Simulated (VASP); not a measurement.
**YHgTe2: relaxation of cell and atoms with PBE**

Crystal: YHgTe2.

```
CELL_PARAMETERS angstrom
4.91920 0.00000 0.00000
0.00000 4.91920 0.00000
0.00000 0.00000 6.98497
ATOMIC_POSITIONS crystal
Y 0.50000 0.50000 0.00000
Hg 0.00000 0.00000 0.50000
Te 0.50000 0.00000 0.75984
Te 0.00000 0.50000 0.24016
```

The cell was generated, and may not be a known phase.

| Quantity | Value |
| --- | --- |
| Program | VASP 6.6.1 |
| Task | relaxation of cell and atoms |
| Functional | PBE |
| Potentials or basis | VASP PAW PBE potentials, release 64 (Y_sv, Hg, Te) |
| Cutoff | 600 eV |
| k mesh | 10 × 10 × 8 |
| Occupations | gaussian, width 0.1 eV |
| Spin | no spin polarisation |
| Dipole correction | no |
| Further INCAR settings | ALGO = Normal; EDIFF = 1e-07; IBRION = 2; EDIFFG = -0.01; NSW = 100; ISIF = 3 |

```
Relaxed volume                        : 42.57 Å³/atom
Relaxed cell                          : a = 4.910 Å, b = 4.910 Å, c = 7.062 Å, α = 90.00°, β = 90.00°, γ = 90.00°
Space group after relaxing (to 0.1 Å) : P-4m2 (No. 115)
Energy gained by relaxing             : 0.7 meV/atom
Ionic steps                           : 8
Pressure after relaxing               : 0.0 GPa
Largest force after relaxing          : 0.009 eV/Å
Band gap on the k mesh                : zero (an odd number of electrons rules out a gap without spin polarisation)
```

Forces on the atoms (eV/Å):
```
Y    0.000  0.000  0.000
Hg   0.000  0.000  0.000
Te   0.000  0.000 -0.009
Te   0.000  0.000  0.009
```

The path:
| step | energy change (eV) | largest force (eV/Å) | pressure (GPa) | volume (Å³) |
| --- | --- | --- | --- | --- |
| 1 | 0.0000 | 0.0769 | 0.01 | 169.03 |
| 2 | -0.0007 | 0.0623 | 0.02 | 169.11 |
| 3 | -0.0020 | 0.0179 | 0.06 | 169.35 |
| 4 | -0.0016 | 0.0716 | 0.14 | 169.83 |
| 5 | -0.0023 | 0.0180 | 0.09 | 169.54 |
| 6 | -0.0025 | 0.0015 | -0.10 | 170.88 |
| 7 | -0.0026 | 0.0083 | -0.02 | 170.32 |
| 8 | -0.0026 | 0.0089 | -0.02 | 170.27 |

Final structure:
```
Y Hg Te
1.0
     4.91047    0.00000    0.00000
     0.00000    4.91047    0.00000
     0.00000    0.00000    7.06161
Y Hg Te
1 1 2
Cartesian
  2.4552 2.4552 0.0000
  0.0000 0.0000 3.5308
  2.4552 0.0000 5.3911
  0.0000 2.4552 1.6705
```

Levels at points of the mesh, in eV from the Fermi level:
```tsv
k point	band 14	band 15	band 16	band 17	band 18	band 19	band 20	band 21
(0.00, 0.00, 0.00)	-2.68	-2.25	-1.75	-1.75	-1.06	1.16	1.52	1.76
(0.50, 0.00, 0.00)	-2.87	-2.53	-2.49	-1.82	0.49	1.44	1.55	1.83
(0.50, 0.50, 0.00)	-2.54	-2.33	-2.31	-2.31	-0.76	0.69	0.69	1.49
(0.00, 0.00, 0.50)	-2.78	-2.73	-1.58	-1.58	-0.14	1.17	1.52	2.21
(0.50, 0.00, 0.50)	-2.54	-2.44	-1.94	-1.75	-0.36	1.35	1.50	2.12
(0.50, 0.50, 0.50)	-3.23	-2.69	-2.41	-2.41	0.96	0.96	1.25	1.60
```

Wall time 83 min on 1 thread of Intel Xeon 8259CL (shared host), peak memory 0.75 GiB.

Caveat: spin-orbit coupling is left out, which moves the levels of the heavy elements; an odd number of electrons without spin polarisation forces a metal; a magnetic or distorted state may lie lower.
